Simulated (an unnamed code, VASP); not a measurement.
**Two plane-wave programs on SnTe**

```
CELL_PARAMETERS angstrom
0.00000 3.18933 3.18933
3.18933 0.00000 3.18933
3.18933 3.18933 0.00000
ATOMIC_POSITIONS crystal
Sn 0.00000 0.00000 0.00000
Te 0.50000 0.50000 0.50000
```

Alike in both runs: task single point; functional HSE06; k mesh 6 × 6 × 6; occupations fermi-dirac, width 0.02 eV; no spin polarisation.

|  | VASP | unnamed code |
| --- | --- | --- |
| version | VASP 6.6.1 | unnamed code |
| potentials or method | VASP PAW PBE potentials, release 64 (Sn_d, Te) | plane waves, PAW |
| plane-wave cutoff (eV) | 520 | 420 |
| valence electrons in the cell | 20 | 30 |

```tsv
	VASP	unnamed code	unnamed code less VASP
pressure (GPa)	-0.5	-0.3	+0.20
```

With one functional, cell and mesh, what is left measures potentials, basis and numerics. VASP's potentials hold 20 valence electrons a cell and the unnamed code's 30, so a difference there can come from the potentials and not from the codes. The unnamed code's warnings: stress exchange threshold loose, stress scf threshold loose.

Spin-orbit coupling is off throughout.

How long it took:

|  | VASP | unnamed code |
| --- | --- | --- |
| wall time | not given | 167 s |
| run on | 1 core | 2 threads |
| processor | virtual AMD Turin | Arm Neoverse N1 |
| launch command | `mpirun -np 1 vasp_std > vasp.out` | `dft run input.yaml --threads 2 --pin off --max-ram 2211MiB --backend cpu --events-out ev --progress --plain --runs-dir out` |

Each time is that of a single run on a shared host, so it is rough. A run may also have computed things that aren't shown. The unnamed code was a development build. These times show the scale of the cost.
